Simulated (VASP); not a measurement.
# Ge in VASP: further runs, part 3 of 3

VASP 6.6.1.

## Step 6: Single point, r2SCAN

Input file POSCAR:

```
Ge
1.0
    0.0000000000      2.8857400000      5.1156650000
    2.6304970000      0.0000000000      5.1156650000
    2.6304970000      2.8857400000      0.0000000000
Ge
4
Direct
    0.7916409004      0.7916409004      0.2083590996
    0.2181330000      0.2181330000      0.7818670000
    0.2735100000      0.7264900000      0.2735100000
    0.7264900000      0.2735100000      0.7264900000
```

Input file INCAR.step1:

```
SYSTEM = Ge
PREC = Accurate
ENCUT = 520
ISMEAR = -1
SIGMA = 0.1
LREAL = .FALSE.
LASPH = .TRUE.
NELM = 60
NBANDS = 36
GGA = PE
ALGO = Normal
EDIFF = 1E-4
LWAVE = .TRUE.
LCHARG = .FALSE.
```

Input file INCAR.step2:

```
SYSTEM = Ge
PREC = Accurate
ENCUT = 520
EDIFF = 1E-6
ISMEAR = -1
SIGMA = 0.1
LREAL = .FALSE.
LASPH = .TRUE.
NELM = 60
ALGO = Normal
ISIF = 2
LWAVE = .FALSE.
LCHARG = .FALSE.
METAGGA = R2SCAN
LMIXTAU = .TRUE.
NBANDS = 36
ISTART = 1
```

Input file KPOINTS:

```
Automatic mesh
0
G
  6 6 6
  0 0 0
```

Potentials or basis: VASP PAW PBE potentials, release 64 (Ge_d).

Launch:

```sh
> cat potpaw_PBE.64/Ge_d/POTCAR > POTCAR
> cp INCAR.step1 INCAR
> mpirun -np 1 vasp_std > vasp.out
> cp INCAR.step2 INCAR
> mpirun -np 1 vasp_std > vasp.out
```

OUTCAR:

```text
SYSTEM = Ge
   PREC = Accurate
   ENCUT = 520
   EDIFF = 1E-6
   ISMEAR = -1
   LREAL = .FALSE.
   LASPH = .TRUE.
   NELM = 60
   ISIF = 2
   METAGGA = R2SCAN
   ISTART = 1

 ion  position               nearest neighbor table
   1  0.792  0.792  0.208-   3 2.65   4 2.65   2 2.74   2 2.74
   2  0.218  0.218  0.782-   3 2.73   4 2.73   1 2.74   1 2.74
   3  0.274  0.726  0.274-   4 2.61   4 2.64   4 2.64   1 2.65   2 2.73
   4  0.726  0.274  0.726-   3 2.61   3 2.64   3 2.64   1 2.65   2 2.73

  LATTYP: Found a face centered orthorhombic cell.
 ALAT       =     5.2609940000
 B/A-ratio  =     1.0970322338
 C/A-ratio  =     1.9447522654

  Lattice vectors:

 A1 = (   0.0000000000,   2.8857400000,   5.1156650000)
 A2 = (   2.6304970000,   0.0000000000,   5.1156650000)
 A3 = (   2.6304970000,   2.8857400000,   0.0000000000)

Analysis of symmetry for initial positions (statically):
=====================================================================
 Subroutine PRICEL returns:
 Original cell was already a primitive cell.

 Routine SETGRP: Setting up the symmetry group for a
 face centered orthorhombic supercell.

 Subroutine GETGRP returns: Found  4 space group operations
 (whereof  4 operations were pure point group operations)
 out of a pool of  8 trial point group operations.

The static configuration has the point symmetry C_2v.

Analysis of symmetry for dynamics (positions and initial velocities):
=====================================================================
 Subroutine PRICEL returns:
 Original cell was already a primitive cell.

 Routine SETGRP: Setting up the symmetry group for a
 face centered orthorhombic supercell.

 Subroutine GETGRP returns: Found  4 space group operations
 (whereof  4 operations were pure point group operations)
 out of a pool of  8 trial point group operations.

The dynamic configuration has the point symmetry C_2v.

 Subroutine INISYM returns: Found  4 space group operations
 (whereof  4 operations are pure point group operations),
 and found     1 'primitive' translations

----------------------------------------------------------------------------------------

                                     Primitive cell

  volume of cell :      77.6653

  direct lattice vectors                    reciprocal lattice vectors
     0.000000000  2.885740000  5.115665000    -0.190078149  0.173265783  0.097739004
     2.630497000  0.000000000  5.115665000     0.190078149 -0.173265783  0.097739004
     2.630497000  2.885740000  0.000000000     0.190078149  0.173265783 -0.097739004

  length of vectors
     5.873459265  5.752351072  3.904741965     0.275142957  0.275142957  0.275142957

  position of ions in fractional coordinates (direct lattice)
     0.791640900  0.791640900  0.208359100
     0.218133000  0.218133000  0.781867000
     0.273510000  0.726490000  0.273510000
     0.726490000  0.273510000  0.726490000

  ion indices of the primitive-cell ions
   primitive index   ion index
                 1           1
                 2           2
                 3           3
                 4           4

----------------------------------------------------------------------------------------

 KPOINTS: Automatic mesh

Automatic generation of k-mesh.
 Grid dimensions read from file:
 generate k-points for:    6    6    6

 Generating k-lattice:

  Cartesian coordinates                     Fractional coordinates (reciprocal lattice)
    -0.031679691  0.028877630  0.016289834     0.166666667 -0.000000000 -0.000000000
     0.031679691 -0.028877630  0.016289834     0.000000000  0.166666667  0.000000000
     0.031679691  0.028877630 -0.016289834    -0.000000000  0.000000000  0.166666667

  Length of vectors
     0.045857160  0.045857160  0.045857160

  Shift w.r.t. Gamma in fractional coordinates (k-lattice)
     0.000000000  0.000000000  0.000000000

 Subroutine IBZKPT returns following result:
 ===========================================

 Found     46 irreducible k-points:

 Following reciprocal coordinates:
            Coordinates               Weight
  0.000000  0.000000  0.000000      1.000000
  0.166667  0.000000 -0.000000      8.000000
  0.333333  0.000000  0.000000      8.000000
  0.500000  0.000000  0.000000      4.000000
  0.166667  0.166667  0.000000      2.000000
  0.333333  0.166667  0.000000      8.000000
[... 16 lines left out ...]
 -0.166667  0.166667  0.166667      8.000000
  0.500000  0.333333  0.166667      4.000000
 [... further k-points ...]
   k-points           NKPTS =     46   k-points in BZ     NKDIM =     46   number of bands    NBANDS=     36
   number of dos      NEDOS =    301   number of ions     NIONS =      4
   total plane-waves  NPLWV =  69120
   dimension x,y,z NGX =    48 NGY =   48 NGZ =   30
   dimension x,y,z NGXF=    96 NGYF=   96 NGZF=   60
   ions per type =               4
   NGX,Y,Z   is equivalent  to a cutoff of  13.59, 13.87, 12.77 a.u.
   NGXF,Y,Z  is equivalent  to a cutoff of  27.17, 27.74, 25.55 a.u.
 SYSTEM =  Ge
   PREC   = accura    normal or accurate (medium, high low for compatibility)
   ISTART =      1    job   : 0-new  1-cont  2-samecut
   ICHARG =      0    charge: 1-file 2-atom 10-const
   ISPIN  =      1    spin polarized calculation?
   LNONCOLLINEAR =      F non collinear calculations
   LSORBIT =      F    spin-orbit coupling
   LASPH  =      T    aspherical Exc in radial PAW
   ENCUT  =  520.0 eV  38.22 Ry    6.18 a.u.  10.92 10.70  7.26*2*pi/ulx,y,z
   NELM   =     60;   NELMIN=  2; NELMDL=  0     # of ELM steps
   EDIFF  = 0.1E-05   stopping-criterion for ELM
   LREAL  =      F    real-space projection
   EDIFFG = 0.1E-04   stopping-criterion for IOM
   NSW    =      0    number of steps for IOM
   IBRION =     -1    ionic relax: 0-MD 1-quasi-New 2-CG
   NFREE  =      0    steps in history (QN), initial steepest desc. (CG)
   ISIF   =      2    stress and relaxation
   ISYM   =      2    0-nonsym 1-usesym 2-fastsym
   POTIM  = 0.5000    time-step for ionic-motion
   TEBEG  =    0.0;   TEEND  =   0.0 temperature during run
   PSTRESS=    0.0 pullay stress
   NELECT =      56.0000    total number of electrons
   NUPDOWN=      -1.0000    fix difference up-down
   EMIN   =  10.00;   EMAX   =-10.00  energy-range for DOS
   EFERMI =   0.00;   METHOD = LEGACY
   ISMEAR =    -1;   SIGMA  =   0.10  broadening in eV -4-tet -1-fermi 0-gaus
   EFERMI_NEDOS =   21; number of points for ismear=-14 and -15
   IALGO  =     38    algorithm
   IMIX   =      4    mixing-type and parameters
     AMIX     =   0.40;   BMIX     =  1.00
     AMIX_MAG =   1.60;   BMIX_MAG =  1.00
  volume/ion in A,a.u.               =      19.42       131.03
  Fermi-wavevector in a.u.,A,eV,Ry     =   1.468008  2.774133 29.321208  2.155048
  Thomas-Fermi vector in A             =   2.583557
   LORBIT       =      0    0 simple, 1 ext, 2 COOP (PROOUT), +10 PAW based schemes
   METAGGA = R2SCAN    functional components
   LHFCALC =     F    Hartree Fock is set to
   AEXX    =    0.0000 exact exchange contribution
   IVDW    =     0    specifies the selected vdW correction
   LEPSILON=     F    determine dielectric tensor
   LRPA    =     F    only Hartree local field effects (RPA)
 non-spin polarized calculation
  energy-cutoff  :      520.00
  volume of cell :       77.67
 maximum number of plane-waves:      2116
 NGX is ok and might be reduce to    48

 number of electron      55.9999992 magnetization

 Free energy of the ion-electron system (eV)
  ---------------------------------------------------
  ext. energy  EPLUGINS =         0.00000000
  ---------------------------------------------------
  free energy    TOTEN  =       -54.01078848 eV

  energy without entropy =      -53.96418927  energy(sigma->0) =      -53.98748888

 E-fermi :   6.2347     XC(G=0): -12.0929

 val. band max:        6.1220524592   @ k =   0.3333   0.3333   0.0000
 cond. band min:       6.2368663300   @ k =  -0.3333   0.0000   0.1667
 fundamental gap:      0.1148138708
 Fermi energy:         6.2347063745

 k-point     1 :       0.0000    0.0000    0.0000
  band No.  band energies     occupation
      1     -19.3130      2.00000
      2     -19.2468      2.00000
      3     -19.2234      2.00000
      4     -19.2109      2.00000
      5     -19.2058      2.00000
      6     -19.2010      2.00000
[... 925 lines left out ...]
     35      12.7576      0.00000
     36      13.2978      0.00000

 [... further k-points ...]

------------------------ aborting loop because EDIFF is reached ----------------------------------------

  FORCE on cell =-STRESS in cart. coord.  units (eV):
  Direction    XX          YY          ZZ          XY          YZ          ZX
  --------------------------------------------------------------------------------------
  -------------------------------------------------------------------------------------
  Total       -0.8464009     -1.1532061     -0.7925836      0.0000000      0.0000000      0.0000000
  in kB      -17.4606165    -23.7897790    -16.3504067      0.0000000      0.0000000      0.0000000
  external PRESSURE =     -19.2002674 kB  Pullay stress =       0.0000000 kB

 VOLUME and BASIS-vectors are now :
 -----------------------------------------------------------------------------
  energy-cutoff  :      520.00
  volume of cell :       77.67
      direct lattice vectors                 reciprocal lattice vectors
     0.000000000  2.885740000  5.115665000    -0.190078149  0.173265783  0.097739004
     2.630497000  0.000000000  5.115665000     0.190078149 -0.173265783  0.097739004
     2.630497000  2.885740000  0.000000000     0.190078149  0.173265783 -0.097739004

 POSITION                                       TOTAL-FORCE (eV/Angst)
 -----------------------------------------------------------------------------------
      2.63050      2.88574      8.09954         0.000000     -0.000000     -0.241002
      2.63050      2.88574      2.23179         0.000000     -0.000000     -0.056789
      2.63050      1.57856      5.11566         0.000000      0.057220      0.148895
      2.63050      4.19292      5.11566         0.000000     -0.057220      0.148895
 -----------------------------------------------------------------------------------
    total drift:                               -0.000128     -0.000063      0.000165

  FREE ENERGIE OF THE ION-ELECTRON SYSTEM (eV)
  ---------------------------------------------------
  free  energy   TOTEN  =       -54.0107884800 eV

  energy  without entropy=      -53.9641892722  energy(sigma->0) =      -53.98748888
```

Wall time 16 min (1 thread of Intel Xeon Platinum 8259CL at 2.50GHz (Skylake/Cascade Lake), shared host); peak memory 0.31 GiB.

What came out:

| Quantity | Value |
| --- | --- |
| Free energy | -54.0108 eV |
| Pressure | -1.9 GPa |
| Largest force | 0.241 eV/Å |
| Band gap on the k mesh | zero (bands 28 and 29 overlap by 3.30 eV) |

Forces on the atoms (eV/Å):
```
Ge   0.000  0.000 -0.241
Ge   0.000  0.000 -0.057
Ge   0.000  0.057  0.149
Ge   0.000 -0.057  0.149
```

Levels at points of the mesh, in eV from the Fermi level:
| k point | band 25 | band 26 | band 27 | band 28 | band 29 | band 30 | band 31 | band 32 |
| --- | --- | --- | --- | --- | --- | --- | --- | --- |
| (0.00, 0.00, 0.00) | -2.82 | -2.53 | -2.23 | -2.01 | -1.65 | 3.14 | 4.20 | 4.20 |
| (0.50, 0.00, 0.00) | -2.13 | -1.78 | -1.03 | 0.68 | 0.94 | 1.28 | 2.54 | 2.71 |
| (0.50, 0.50, 0.00) | -2.38 | -1.89 | -0.46 | 0.54 | 1.33 | 1.36 | 1.80 | 3.01 |
| (0.50, 0.00, 0.50) | -4.92 | -4.16 | -3.38 | -2.63 | -1.44 | -0.77 | 3.62 | 5.25 |
| (0.00, 0.50, 0.50) | -5.97 | -5.46 | -3.49 | -2.26 | -1.91 | 2.95 | 3.99 | 4.45 |

Caveat: the PAW data sets were made with another functional, which shifts forces and pressure a little.

## Step 7: The runs side by side

| cell | gap on the mesh (eV) | pressure (GPa) | largest force (eV/Å) |
| --- | --- | --- | --- |
| as given, atomic positions A | none | -2.3 | 0.21 |
| as given, atomic positions B | none | -2.3 | 0.14 |
| as given, atomic positions C | none | -2.2 | 0.05 |
| as given, atomic positions D | none | -2.1 | 0.08 |
| as given, atomic positions E | none | -1.9 | 0.24 |

Alike in all rows: task single point; level r2SCAN; potentials or basis VASP PAW PBE potentials, release 64 (Ge_d); no spin polarisation; k mesh 6 × 6 × 6; cutoff (eV) 520; smearing fermi-dirac 0.1 eV.

Caveats: the PAW data sets were made with another functional, which shifts forces and pressure a little.

Absolute energies hang on the potentials; compare differences alone.

The gap in the log of VASP goes by the Fermi energy; the results here count the filled bands.